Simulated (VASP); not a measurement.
Write the native input for VASP 6.6.1 that does the following.

```
Task                   : relaxation of cell and atoms
Functional             : PBE
Potentials or basis    : VASP PAW PBE potentials, release 64 (Li_sv, W_sv, N)
Cutoff                 : 600 eV
k mesh                 : 6 × 6 × 6
Occupations            : gaussian, width 0.2 eV
Spin                   : no spin polarisation
Dipole correction      : no
Further INCAR settings : ALGO = Normal; EDIFF = 1e-07; IBRION = 2; EDIFFG = -0.025; NSW = 80; ISIF = 3
```

The structure of LiW3N3 lies in POSCAR:

```
LiW3N3
1.0
    4.0852395188      0.0759372210      0.0165305149
    0.0759372210      4.0964096693      0.0083967122
    0.0165305149      0.0083967122      4.0056225168
Li W N
1 3 3
Direct
   -0.0517662901      0.9292528790      1.0010222212
    0.0206825077      0.5253003738      0.5169995885
    0.5573589288      0.0420515744      0.5048882451
    0.4809177026      0.4709477701     -0.0298261445
    0.4980643520      0.9823054697      1.0093831665
   -0.0287652933      0.4846045146      0.0308509766
    0.0235080922      0.0655374184      0.4666819466
```

One way to write it, as run:

INCAR

```
PREC     = Accurate       # precision mode
ENCUT    = 600            # plane-wave cutoff, eV
EDIFF    = 1E-7           # SCF threshold, eV
ISMEAR   = 0              # smearing method
SIGMA    = 0.2            # smearing width, eV
LREAL    = False          # projectors in reciprocal space
LASPH    = True           # aspherical terms in the spheres
NELM     = 60             # most SCF steps
ALGO     = Normal         # electronic algorithm
ISIF     = 3              # what is computed and relaxed
LWAVE    = False          # write WAVECAR
LCHARG   = False          # write CHGCAR
GGA      = PE             # functional
IBRION   = 2              # ionic algorithm
NSW      = 80             # ionic steps
EDIFFG   = -0.025         # ionic threshold
```

KPOINTS

```
Automatic mesh
0
Gamma
  6 6 6
```

Potentials or basis: VASP PAW PBE potentials, release 64 (Li_sv, W_sv, N).

The run is started by

```sh
$ cat potpaw_PBE.64/Li_sv/POTCAR potpaw_PBE.64/W_sv/POTCAR potpaw_PBE.64/N/POTCAR > POTCAR
$ mpirun -np 1 vasp_std > vasp.out
```

Results of the run:

```yaml
Relaxed_volume: 10.41 Å³/atom
Relaxed_cell: a = 4.177 Å, b = 4.177 Å, c = 4.178 Å, α = 90.01°, β = 90.00°, γ = 90.03°
Space_group_after_relaxing_to_0.1_Å: Pm-3m (No. 221)
Energy_gained_by_relaxing: 383.8 meV/atom
Ionic_steps: 21
Pressure_after_relaxing: 0.0 GPa
Largest_force_after_relaxing: 0.023 eV/Å
Band_gap_on_the_k_mesh: zero (bands 30 and 31 overlap by 3.03 eV)
```

Caveat: the cutoff is under 1.25 times the usual one of these potentials, so pressure, stress and relaxed cells hold a basis-set (Pulay) error; spin-orbit coupling is left out, which moves the levels of the heavy elements.

It took 110 min on 1 thread of Intel Xeon 8259CL, with other jobs on the host, peak memory 0.42 GiB.
